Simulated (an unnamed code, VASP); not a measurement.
Two plane-wave programs on Si2C3

```xyz
10
Lattice="6.5505 0.0000 0.0000 0.0000 6.5505 0.0000 0.0000 0.0000 3.6713" Properties=species:S:1:pos:R:3 pbc="T T T"
Si    0.7143    3.9895    0.0000
Si    2.5609    0.7143    0.0000
Si    3.9895    5.8362    0.0000
Si    5.8362    2.5609    0.0000
C     1.1525    2.1227    1.8356
C     2.1227    5.3979    1.8356
C     5.3979    4.4278    1.8356
C     4.4278    1.1525    1.8356
C     0.0000    0.0000    0.0000
C     3.2752    3.2752    0.0000
```

Change from the starting cell: species swapped into the La3Si2 type (P4/mbm, No. 127).

Alike in both runs: task single point; functional PBE; k mesh 4 × 4 × 6; occupations gaussian, width 0.1 eV; no spin polarisation.

|  | VASP | unnamed code |
| --- | --- | --- |
| version | VASP 6.6.1 | unnamed code |
| potentials or method | VASP PAW PBE potentials, release 64 (Si, C) | scalar-relativistic, plane waves, PAW |
| plane-wave cutoff (eV) | 520 | 420 |
| valence electrons in the cell | 40 | 40 |

|  | VASP | unnamed code | unnamed code less VASP |
| --- | --- | --- | --- |
| gap on the k mesh at the Fermi level (eV) | none | none | - |
| pressure (GPa) | -18.7 | -18.6 | +0.07 |
| traceless stress, the component that is largest in VASP (GPa) | -7.80 | -7.88 | -0.075 |
| rms of the force components (eV/Å) | 2.445 | 2.462 | +0.0171 |

Atom by atom the forces differ by 0.017 eV/Å (rms over components). A gap of «none» marks a metal or a gap that the smearing closes.

Run times:

- unnamed code: 13 s of wall time on 1 thread of an AMD EPYC (Zen 3), started by `dft run input.yaml --threads 1 --pin off --max-ram 2560MiB --backend cpu --events-out ev --progress --plain --runs-dir out`.

Each run was timed once on a host shared with other jobs, which can slow it. A run may also have computed things that aren't shown. The unnamed code was a development build. These times show the scale of the cost.
